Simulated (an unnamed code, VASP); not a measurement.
## W in VASP and in the unnamed code

```
W
1.0
     5.00068    0.00000    0.00000
     0.00000    5.00068    0.00000
     0.00000    0.00000    5.00068
W
8
Direct
  0.25000 0.00000 0.50000
  0.75000 0.00000 0.50000
  0.00000 0.50000 0.25000
  0.00000 0.50000 0.75000
  0.50000 0.75000 0.00000
  0.50000 0.25000 0.00000
  0.00000 0.00000 0.00000
  0.50000 0.50000 0.50000
```

Alike in both runs: task relaxation of cell and atoms; functional LDA; k mesh 6 × 6 × 6; occupations gaussian, width 0.1 eV; no spin polarisation.

|  | VASP | unnamed code |
| --- | --- | --- |
| version | VASP 6.6.1 | unnamed code |
| potentials or method | VASP PAW LDA potentials, release 64 (W_sv) | scalar-relativistic, plane waves, PAW |
| plane-wave cutoff (eV) | 500 | 420 |
| valence electrons in the cell | 112 | 112 |

The unnamed code gave:

| Item | Value |
| --- | --- |
| gap on the k mesh at the Fermi level, each at its own relaxed structure (eV) | none |
| relaxed volume (Å³/atom) | 15.66 |
| relaxed length of the cell vector where the two differ most in proportion (Å) | 5.003 |

What did VASP give for the same quantities?

gap on the k mesh at the Fermi level, each at its own relaxed structure (eV): none; relaxed volume (Å³/atom): 15.75; relaxed length of the cell vector where the two differ most in proportion (Å): 5.013.

The unnamed code warns that its potentials were made for another functional, while VASP's fit it. LDA's correlation is that of Perdew and Zunger in VASP and of Perdew and Wang (1992) in the unnamed code. A gap of «none» marks a metal or a gap that the smearing closes.

Neither program's run includes spin-orbit coupling.

Run times:

|  | VASP | unnamed code |
| --- | --- | --- |
| wall time | not given | 19 s |
| run on | 1 core | 2 threads |
| processor | virtual AMD Turin | Intel Xeon at 2.3 GHz |
| launch command | `mpirun -np 1 vasp_std > vasp.out` | `dft run input.yaml --threads 2 --pin off --max-ram 6144MiB --backend cpu --events-out ev --progress --plain --runs-dir out` |

Each time is that of a single run on a shared host, so it is rough. The unnamed code's time covers its whole relaxation, of 4 steps. The unnamed code was a development build.
